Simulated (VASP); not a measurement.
Here is a VASP 6.6.1 calculation.

INCAR

```
PREC = Accurate ; ENCUT = 600
EDIFF = 1E-6 ; ISMEAR = 0
SIGMA = 0.1 ; LREAL = F
LASPH = T ; NELM = 120
ALGO = Normal ; ISIF = 2
LWAVE = F ; LCHARG = T
GGA = PE ; LELF = T
LVHAR = T ; NBANDS = 12
GGA_COMPAT = F
```

KPOINTS

```
Automatic mesh
0
Gamma
  4 4 4
```

POSCAR

```
Mg3Be
1.0
    3.9600514883      0.0000000000      0.0000000000
    0.0000000000      3.9600514883      0.0000000000
    0.0000000000      0.0000000000      3.9600514883
Mg Be
3 1
Direct
    0.0000000000      0.5000000000      0.5000000000
    0.5000000000      0.0000000000      0.5000000000
    0.5000000000      0.5000000000      0.0000000000
    0.0000000000      0.0000000000      0.0000000000
```

Potentials or basis: VASP PAW PBE potentials, release 64 (Mg, Be).

Run with:

```bash
$ cat potpaw_PBE.64/Mg/POTCAR potpaw_PBE.64/Be/POTCAR > POTCAR
$ mpirun -np 1 vasp_std > vasp.out
```

Estimate the pressure.

12.6 GPa.

Predict the band gap on the k mesh.

zero (bands 4 and 5 overlap by 3.00 eV).

Caveat: the k points lie up to 0.40 Å⁻¹ apart, too coarse for converged energies and pressures of a metal.

The PBE single point behind this (4 atoms in its input) took 12 s on one MPI rank of Intel Xeon 8481C. The host was shared with other jobs, which can slow a run.
